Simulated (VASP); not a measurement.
# W14Se27 (a cell with a defect): single point with PBE+D3(BJ)

The system is W14Se27 (a cell with a defect).

```
W Se
1.0
     1.63952   -8.51920    0.00000
     6.55808    5.67946    0.00000
     0.00000    0.00000   12.79282
W Se
14 27
Direct
  0.88966 0.51268 0.24748
  0.48732 0.37698 0.24748
  0.04618 0.23932 0.25101
  0.76068 0.80686 0.25101
  0.33333 0.66667 0.25306
  0.62302 0.11034 0.24748
  0.19314 0.95382 0.25101
  0.66667 0.33333 0.75066
  0.23808 0.19027 0.75006
  0.80973 0.04780 0.75006
  0.52418 0.61879 0.75007
  0.09461 0.47582 0.75007
  0.38121 0.90539 0.75007
  0.95220 0.76192 0.75006
  0.24643 0.19387 0.38073
  0.80613 0.05256 0.38073
  0.52616 0.60986 0.38156
  0.08370 0.47384 0.38156
  0.39014 0.91630 0.38156
  0.94744 0.75357 0.38073
  0.90504 0.52420 0.88176
  0.47580 0.38084 0.88176
  0.04779 0.23806 0.88172
  0.76194 0.80974 0.88172
  0.33333 0.66667 0.88130
  0.61916 0.09496 0.88176
  0.19026 0.95221 0.88172
  0.66667 0.33333 0.10918
  0.24023 0.19305 0.11981
  0.80695 0.04718 0.11981
  0.52111 0.61533 0.12061
  0.09422 0.47889 0.12061
  0.38467 0.90578 0.12061
  0.95282 0.75977 0.11981
  0.90408 0.52347 0.61866
  0.47653 0.38061 0.61866
  0.04780 0.23815 0.61834
  0.76185 0.80964 0.61834
  0.33333 0.66667 0.61868
  0.61939 0.09592 0.61866
  0.19036 0.95220 0.61834
```

This cell differs from its parent crystal: atoms taken out, then relaxed in part.

* Program: VASP 6.6.1
* Task: single point
* Functional: PBE
* Dispersion: D3(BJ)
* Potentials or basis: VASP PAW PBE potentials, release 64 (W_sv, Se)
* Cutoff: 520 eV
* k mesh: 2 × 2 × 2
* Occupations: gaussian, width 0.01 eV
* Spin: collinear spin
* Dipole correction: no
* Charge: 1
* Further INCAR settings: LREAL = Auto; ALGO = Normal; EDIFF = 1e-06; NBANDS = 209; NELECT = 357.0

```
Largest force                                         : 0.055 eV/Å
Net moment                                            : 0.20 μB per cell
Site moments                                          : W +0.01, +0.02 (each value once); Se +0.00 μB
Valence electrons inside the program's atomic spheres : W 11.89, 11.94, 11.92, 11.96, 11.95 (each value once); Se 3.88, 3.89, 3.91 (each value once)
Dispersion energy per atom                            : -0.464 eV
```

Forces in eV/Å, atoms in the order of the input:
```
W   -0.005  0.003  0.015
W    0.000 -0.006  0.015
W   -0.011  0.007  0.005
W   -0.001 -0.013  0.005
W    0.000  0.000  0.019
W    0.005  0.003  0.015
W    0.012  0.006  0.005
W    0.000  0.000  0.002
W   -0.004  0.005  0.007
W   -0.002 -0.007  0.007
W    0.002 -0.013  0.007
W   -0.012  0.005  0.007
W    0.011  0.008  0.007
W    0.007  0.001  0.007
Se  -0.005 -0.009  0.042
Se   0.010  0.000  0.042
Se  -0.002  0.006  0.040
Se   0.006 -0.001  0.040
Se  -0.004 -0.005  0.040
Se  -0.005  0.009  0.042
Se   0.003 -0.006  0.038
Se   0.004  0.005  0.038
Se   0.007  0.002  0.038
Se  -0.005  0.006  0.038
Se   0.000  0.000  0.050
Se  -0.006  0.000  0.038
Se  -0.002 -0.007  0.038
Se   0.000  0.000 -0.055
Se   0.001 -0.005 -0.040
Se   0.003  0.004 -0.040
Se   0.000  0.003 -0.050
Se   0.002 -0.001 -0.050
Se  -0.002 -0.002 -0.050
Se  -0.005  0.001 -0.040
Se   0.002 -0.007 -0.044
Se   0.005  0.006 -0.044
Se   0.004  0.004 -0.047
Se  -0.005  0.002 -0.047
Se   0.000  0.000 -0.052
Se  -0.007  0.002 -0.044
Se   0.001 -0.006 -0.047
```

Levels at points of the mesh, in eV from the Fermi level:
Spin up:
```csv
k point,band 174,band 175,band 176,band 177,band 178,band 179,band 180,band 181,band 182,band 183
"(0.00, 0.00, 0.00)",-0.49,-0.44,-0.43,-0.43,-0.08,0.46,1.42,1.42,1.68,1.68
"(0.50, 0.00, 0.00)",-0.37,-0.30,-0.27,-0.20,-0.05,-0.01,1.22,1.41,1.80,1.84
"(0.00, 0.00, 0.50)",-0.50,-0.43,-0.43,-0.34,0.27,0.34,1.45,1.45,1.86,2.02
"(0.50, 0.00, 0.50)",-0.33,-0.29,-0.20,-0.13,-0.12,-0.11,1.22,1.44,2.02,2.08
```
Spin down:
```tsv
k point	band 175	band 176	band 177	band 178	band 179	band 180	band 181	band 182
(0.00, 0.00, 0.00)	-0.43	-0.42	-0.42	-0.08	0.47	1.43	1.43	1.68
(0.50, 0.00, 0.00)	-0.30	-0.26	-0.19	-0.04	0.00	1.23	1.42	1.80
(0.00, 0.00, 0.50)	-0.42	-0.42	-0.33	0.28	0.34	1.45	1.45	1.87
(0.50, 0.00, 0.50)	-0.29	-0.19	-0.12	-0.11	-0.10	1.22	1.44	2.03
```

Run time: 8.8 min on 1 × NVIDIA H100 80GB with 1 thread of AMD EPYC 7R13 Processor (Zen 3), on a shared host, peak memory 2.4 GiB.

Caveat: the k points lie up to 0.42 Å⁻¹ apart; the cell carries a net charge on a neutralising background, which shifts energy and pressure; the cell differs from its parent crystal (atoms taken out, then relaxed in part); the cell is charged against a uniform background, so pressure and absolute levels hang on convention; spin-orbit coupling is left out, which moves the levels of the heavy elements.
